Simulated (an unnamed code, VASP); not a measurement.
# CdSe: VASP beside the unnamed code

Contents of INCAR:

```
SYSTEM = CdSe
PREC = Accurate ; ENCUT = 520
EDIFF = 1E-6 ; ISMEAR = -1
SIGMA = 0.05 ; LREAL = .False.
LASPH = .True. ; NELM = 150
ALGO = Normal ; ISIF = 2
LWAVE = .False. ; LCHARG = .False.
MAGMOM = 0 0 0 0 0 0 ; LORBIT = 11
LSORBIT = .True. ; GGA_COMPAT = .False.
LORBMOM = .True. ; GGA = PE
NBANDS = 30
```

KPOINTS

```
regular mesh
0
Gamma
  8 8 8
  0 0 0
```

POSCAR

```
CdSe
1.0
    0.0000000000      3.0496647307      3.0496647307
    3.0496647307      0.0000000000      3.0496647307
    3.0496647307      3.0496647307      0.0000000000
Cd Se
1 1
Direct
    0.0000000000      0.0000000000      0.0000000000
    0.2500000000      0.2500000000      0.2500000000
```

Contents of input.yaml:

```yaml
crystal:
  lattice:
    - [0.0, 3.0496647307, 3.0496647307]
    - [3.0496647307, 0.0, 3.0496647307]
    - [3.0496647307, 3.0496647307, 0.0]
  atoms:
    - { symbol: Cd, position: [0.0, 0.0, 0.0] }
    - { symbol: Se, position: [0.25, 0.25, 0.25] }
hamiltonian:
  xc: pbe
  pseudopotentials: { kind: paw_fr }
magnetization:
  noncollinear: true
  spin_orbit: true
kpoints:
  mp_grid: { grid: [8, 8, 8] }
scf:
  occupations: { method: fermi_dirac, width: 0.05 }
output:
  forces: true
  stress: true
  eigenvalues: true
```

Alike in both runs: task single point; functional PBE; k mesh 8 × 8 × 8; occupations fermi-dirac, width 0.05 eV; non-collinear spin, spin-orbit coupling.

```csv
,VASP,unnamed code
version,VASP 6.6.1,unnamed code
potentials or method,"VASP PAW PBE potentials, release 64 (Cd, Se)",unnamed-code PAW
plane-wave cutoff (eV),520,420
valence electrons in the cell,18,36
```

The unnamed code gave:

* pressure (GPa): 2.3

**Question.** Estimate VASP's values.

**Answer.** Pressure (GPa): 2.6.

VASP's potentials hold 18 valence electrons a cell and the unnamed code's 36, so a difference there can come from the potentials and not from the codes.

Cost of the runs:

- unnamed code: 3.4 s of wall time on 2 threads of an Intel Xeon 6975P-C (Granite Rapids), started by `dft run input.yaml --threads 2 --pin off --max-ram 5120MiB --backend cpu --events-out ev --progress --plain --runs-dir out`.

Each run was timed once on a shared host, so it is rough. A time includes anything else that the run computed. The unnamed code was a development build. These times show the scale of the cost.
